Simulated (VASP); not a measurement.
# Rb (Im-3m) in VASP: relaxation of volume and atoms at fixed shape with PBE

Aim: the relaxation of volume and atoms at fixed shape of Rb with PBE.

All numbers are computed with VASP 6.6.1; they aren't measurements. Logs are shortened: lines on timing, memory, paths and dates and some standing lists are left out, and cuts for length are marked.

### 1 The cell of the first run

Symmetry: Im-3m, No. 229, cubic system. Conventional cell: a = 5.600 Å, b = 5.600 Å, c = 5.600 Å, α = 90.00°, β = 90.00°, γ = 90.00°.

### 2 Relaxation of volume and atoms at fixed shape, PBE

The input, INCAR:

```
ALGO     = Normal         # electronic algorithm
EDIFF    = 1E-7           # SCF threshold, eV
EDIFFG   = -0.02          # ionic threshold
ENCUT    = 500            # plane-wave cutoff, eV
GGA      = PE             # functional
GGA_COMPAT= F            
IBRION   = 2              # ionic algorithm
ISIF     = 8              # what is computed and relaxed
ISMEAR   = 1              # smearing method
LASPH    = T              # aspherical terms in the spheres
LCHARG   = F              # write CHGCAR
LREAL    = F              # projectors in reciprocal space
LWAVE    = F              # write WAVECAR
NELM     = 120            # most SCF steps
NELMIN   = 4            
NSW      = 80             # ionic steps
PREC     = Accurate       # precision mode
SIGMA    = 0.05           # smearing width, eV
```

The input, KPOINTS:

```
k-points
0
Gamma
  4 4 4
```

The input, POSCAR:

```
Rb
1.0
    5.6000000000      0.0000000000      0.0000000000
    0.0000000000      5.6000000000      0.0000000000
    0.0000000000      0.0000000000      5.6000000000
Rb
2
Direct
    0.0000000000      0.0000000000      0.0000000000
    0.5000000000      0.5000000000      0.5000000000
```

Potentials or basis: VASP PAW PBE potentials, release 64 (Rb_sv).

Started as:

```console
$ cat potpaw_PBE.64/Rb_sv/POTCAR > POTCAR
$ mpirun -np 1 vasp_std > vasp.out
```

OUTCAR:

```text
EDIFF = 1E-7
   EDIFFG = -0.02
   ENCUT = 500
   GGA = PE
   IBRION = 2
   ISIF = 8
   ISMEAR = 1
   LASPH = T
   LREAL = F
   NELM = 120
   NELMIN = 4
   NSW = 80
   PREC = Accurate

 ion  position               nearest neighbor table
   1  0.000  0.000  0.000-   2 4.85   2 4.85   2 4.85   2 4.85   2 4.85   2 4.85   2 4.85   2 4.85

   2  0.500  0.500  0.500-   1 4.85   1 4.85   1 4.85   1 4.85   1 4.85   1 4.85   1 4.85   1 4.85

  LATTYP: Found a simple cubic cell.
 ALAT       =     5.6000000000

  Lattice vectors:

 A1 = (   5.6000000000,   0.0000000000,   0.0000000000)
 A2 = (   0.0000000000,   5.6000000000,   0.0000000000)
 A3 = (   0.0000000000,   0.0000000000,   5.6000000000)

Analysis of symmetry for initial positions (statically):
=====================================================================
 Subroutine PRICEL returns following result:

  LATTYP: Found a body centered cubic cell.
 ALAT       =     5.6000000000

  Lattice vectors:

 A1 = (   2.8000000000,   2.8000000000,  -2.8000000000)
 A2 = (  -2.8000000000,   2.8000000000,   2.8000000000)
 A3 = (   2.8000000000,  -2.8000000000,   2.8000000000)

   2 primitive cells build up your supercell.

 Routine SETGRP: Setting up the symmetry group for a
 simple cubic supercell.

 Subroutine GETGRP returns: Found 48 space group operations
 (whereof 48 operations were pure point group operations)
 out of a pool of 48 trial point group operations.

The static configuration has the point symmetry O_h .

Analysis of symmetry for dynamics (positions and initial velocities):
=====================================================================
 Subroutine PRICEL returns following result:

  LATTYP: Found a body centered cubic cell.
 ALAT       =     5.6000000000

  Lattice vectors:

 A1 = (   2.8000000000,   2.8000000000,  -2.8000000000)
 A2 = (  -2.8000000000,   2.8000000000,   2.8000000000)
 A3 = (   2.8000000000,  -2.8000000000,   2.8000000000)

   2 primitive cells build up your supercell.

 Routine SETGRP: Setting up the symmetry group for a
 simple cubic supercell.

 Subroutine GETGRP returns: Found 48 space group operations
 (whereof 48 operations were pure point group operations)
 out of a pool of 48 trial point group operations.

The dynamic configuration has the point symmetry O_h .

 Subroutine INISYM returns: Found 48 space group operations
 (whereof 48 operations are pure point group operations),
 and found     2 'primitive' translations

----------------------------------------------------------------------------------------

                                     Primitive cell

  volume of cell :      87.8080

  direct lattice vectors                    reciprocal lattice vectors
     2.800000000  2.800000000 -2.800000000     0.178571429  0.178571429  0.000000000
    -2.800000000  2.800000000  2.800000000    -0.000000000  0.178571429  0.178571429
     2.800000000 -2.800000000  2.800000000     0.178571429  0.000000000  0.178571429

  length of vectors
     4.849742261  4.849742261  4.849742261     0.252538136  0.252538136  0.252538136

  position of ions in fractional coordinates (direct lattice)
     0.000000000  0.000000000  0.000000000

  ion indices of the primitive-cell ions
   primitive index   ion index
                 1           1

----------------------------------------------------------------------------------------

 KPOINTS: k-points

Automatic generation of k-mesh.
 Grid dimensions read from file:
 generate k-points for:    4    4    4

 Generating k-lattice:

  Cartesian coordinates                     Fractional coordinates (reciprocal lattice)
     0.044642857  0.000000000  0.000000000     0.250000000  0.000000000  0.000000000
     0.000000000  0.044642857  0.000000000     0.000000000  0.250000000  0.000000000
     0.000000000  0.000000000  0.044642857     0.000000000  0.000000000  0.250000000

  Length of vectors
     0.044642857  0.044642857  0.044642857

  Shift w.r.t. Gamma in fractional coordinates (k-lattice)
     0.000000000  0.000000000  0.000000000

 Subroutine IBZKPT returns following result:
 ===========================================

 Found     10 irreducible k-points:

 Following reciprocal coordinates:
            Coordinates               Weight
  0.000000  0.000000  0.000000      1.000000
  0.250000  0.000000  0.000000      6.000000
  0.500000  0.000000  0.000000      3.000000
  0.250000  0.250000  0.000000     12.000000
  0.500000  0.250000  0.000000     12.000000
  0.500000  0.500000  0.000000      3.000000
  0.250000  0.250000  0.250000      8.000000
  0.500000  0.250000  0.250000     12.000000
  0.500000  0.500000  0.250000      6.000000
  0.500000  0.500000  0.500000      1.000000
   k-points           NKPTS =     10   k-points in BZ     NKDIM =     10   number of bands    NBANDS=     13
   number of dos      NEDOS =    301   number of ions     NIONS =      2
   total plane-waves  NPLWV =  74088
   dimension x,y,z NGX =    42 NGY =   42 NGZ =   42
   dimension x,y,z NGXF=    84 NGYF=   84 NGZF=   84
   ions per type =               2
   NGX,Y,Z   is equivalent  to a cutoff of  12.47, 12.47, 12.47 a.u.
   NGXF,Y,Z  is equivalent  to a cutoff of  24.94, 24.94, 24.94 a.u.
 SYSTEM =  unknown system
   PREC   = accura    normal or accurate (medium, high low for compatibility)
   ISTART =      0    job   : 0-new  1-cont  2-samecut
   ICHARG =      2    charge: 1-file 2-atom 10-const
   ISPIN  =      1    spin polarized calculation?
   LNONCOLLINEAR =      F non collinear calculations
   LSORBIT =      F    spin-orbit coupling
   LASPH  =      T    aspherical Exc in radial PAW
   ENCUT  =  500.0 eV  36.75 Ry    6.06 a.u.  10.21 10.21 10.21*2*pi/ulx,y,z
   NELM   =    120;   NELMIN=  4; NELMDL= -5     # of ELM steps
   EDIFF  = 0.1E-06   stopping-criterion for ELM
   LREAL  =      F    real-space projection
   EDIFFG = -.2E-01   stopping-criterion for IOM
   NSW    =     80    number of steps for IOM
   IBRION =      2    ionic relax: 0-MD 1-quasi-New 2-CG
   NFREE  =      1    steps in history (QN), initial steepest desc. (CG)
   ISIF   =      8    stress and relaxation
   ISYM   =      2    0-nonsym 1-usesym 2-fastsym
   POTIM  = 0.5000    time-step for ionic-motion
   TEBEG  =    0.0;   TEEND  =   0.0 temperature during run
   PSTRESS=    0.0 pullay stress
   NELECT =      18.0000    total number of electrons
   NUPDOWN=      -1.0000    fix difference up-down
   EMIN   =  10.00;   EMAX   =-10.00  energy-range for DOS
   EFERMI =   0.00;   METHOD = LEGACY
   ISMEAR =     1;   SIGMA  =   0.05  broadening in eV -4-tet -1-fermi 0-gaus
   EFERMI_NEDOS =   21; number of points for ismear=-14 and -15
   IALGO  =     38    algorithm
   IMIX   =      4    mixing-type and parameters
     AMIX     =   0.40;   BMIX     =  1.00
     AMIX_MAG =   1.60;   BMIX_MAG =  1.00
  volume/ion in A,a.u.               =      87.81       592.56
  Fermi-wavevector in a.u.,A,eV,Ry     =   0.766145  1.447804  7.986323  0.586978
  Thomas-Fermi vector in A             =   1.866420
   LORBIT       =      0    0 simple, 1 ext, 2 COOP (PROOUT), +10 PAW based schemes
   GGA     = PE    functional components
   LHFCALC =     F    Hartree Fock is set to
   AEXX    =    0.0000 exact exchange contribution
   IVDW    =     0    specifies the selected vdW correction
   LEPSILON=     F    determine dielectric tensor
   LRPA    =     F    only Hartree local field effects (RPA)
 conjugate gradient relaxation of ions
 non-spin polarized calculation
 Methfessel and Paxton  Order N= 1 SIGMA  =   0.05
  energy-cutoff  :      500.00
  volume of cell :      175.62
 maximum number of plane-waves:      4492
 NGX is ok and might be reduce to    42

--------------------------------------- Ionic step        1  -------------------------------------------

 number of electron      18.0000001 magnetization

 Free energy of the ion-electron system (eV)
  ---------------------------------------------------
  ext. energy  EPLUGINS =         0.00000000
  ---------------------------------------------------
  free energy    TOTEN  =        -1.83964873 eV

  energy without entropy =       -1.83533814  energy(sigma->0) =       -1.83821187

------------------------ aborting loop because EDIFF is reached ----------------------------------------

  FORCE on cell =-STRESS in cart. coord.  units (eV):
  Direction    XX          YY          ZZ          XY          YZ          ZX
  --------------------------------------------------------------------------------------
  -------------------------------------------------------------------------------------
  Total        0.1364126      0.1364126      0.1364126     -0.0000000      0.0000000     -0.0000000
  in kB        1.2445174      1.2445174      1.2445174     -0.0000000      0.0000000     -0.0000000
  external PRESSURE =       1.2445174 kB  Pullay stress =       0.0000000 kB
[... 21 lines left out ...]
  energy  without entropy=       -1.8353381422  energy(sigma->0) =       -1.83821187

--------------------------------------- Ionic step        2  -------------------------------------------

 number of electron      18.0000000 magnetization

 E-fermi :   0.0397     XC(G=0):  -5.5292

 val. band max:       -0.2535245808   @ k =   0.5000   0.2500   0.0000
 cond. band min:       0.0524534427   @ k =   0.5000   0.2500   0.2500
 fundamental gap:      0.3059780235
 Fermi energy:         0.0396956684

 k-point     1 :       0.0000    0.0000    0.0000
  band No.  band energies     occupation
      1     -28.8191      2.00000
      2     -28.8105      2.00000
      3     -12.9335      2.00000
      4     -12.9335      2.00000
      5     -12.9335      2.00000
      6     -12.8588      2.00000
      7     -12.8588      2.00000
      8     -12.8588      2.00000
      9      -1.9360      2.00000
     10       1.3102      0.00000
     11       1.3102      0.00000
     12       3.3896      0.00000
     13       3.3896      0.00000
[... 175 lines left out ...]
  energy  without entropy=       -1.8365017402  energy(sigma->0) =       -1.83937547

--------------------------------------- Ionic step        3  -------------------------------------------

 number of electron      17.9999999 magnetization

 Free energy of the ion-electron system (eV)
  ---------------------------------------------------
  ext. energy  EPLUGINS =         0.00000000
  ---------------------------------------------------
  free energy    TOTEN  =        -1.84235084 eV

  energy without entropy =       -1.83804024  energy(sigma->0) =       -1.84091397

 E-fermi :  -0.0258     XC(G=0):  -5.4611

 val. band max:       -0.3135700398   @ k =   0.5000   0.2500   0.0000
 cond. band min:      -0.0130287520   @ k =   0.5000   0.2500   0.2500
 fundamental gap:      0.3005412878
 Fermi energy:        -0.0257865262

 k-point     1 :       0.0000    0.0000    0.0000
  band No.  band energies     occupation
      1     -28.8973      2.00000
      2     -28.8899      2.00000
      3     -13.0079      2.00000
      4     -13.0079      2.00000
      5     -13.0079      2.00000
      6     -12.9399      2.00000
      7     -12.9399      2.00000
      8     -12.9399      2.00000
      9      -1.9622      2.00000
     10       1.2657      0.00000
     11       1.2657      0.00000
     12       3.2522      0.00000
     13       3.2522      0.00000
[... 171 lines left out ...]
  FREE ENERGIE OF THE ION-ELECTRON SYSTEM (eV)
  ---------------------------------------------------
  free  energy   TOTEN  =        -1.8423508373 eV

  energy  without entropy=       -1.8380402447  energy(sigma->0) =       -1.84091397

 reached required accuracy - stopping structural energy minimisation
```

Run time: 67 s. Hardware: 1 thread of Intel Xeon (Emerald Rapids), shared host; peak memory 0.25 GiB.

What came out:

- Free energy: -1.8424 eV
- Relaxed volume: 91.21 Å³/atom
- Relaxed cell: a = 5.671 Å, b = 5.671 Å, c = 5.671 Å, α = 90.00°, β = 90.00°, γ = 90.00°
- Space group after relaxing (to 0.1 Å): Im-3m (No. 229)
- Energy gained by relaxing: 1.4 meV/atom
- Ionic steps: 3
- Pressure after relaxing: 0.0 GPa
- Band gap on the k mesh: zero (bands 9 and 10 overlap by 1.90 eV)

The path:
```csv
step,energy change (eV),largest force (eV/Å),pressure (GPa),volume (Å³)
1,0.0000,0.0000,0.12,175.62
2,-0.0012,0.0000,0.09,177.36
3,-0.0027,0.0000,0.01,182.41
```

Final structure:
```
Rb
1.0
     5.67134    0.00000    0.00000
     0.00000    5.67134    0.00000
     0.00000    0.00000    5.67134
Rb
2
Direct
  0.00000 0.00000 0.00000
  0.50000 0.50000 0.50000
```

The gap in the log of VASP goes by the Fermi energy; the results here count the filled bands.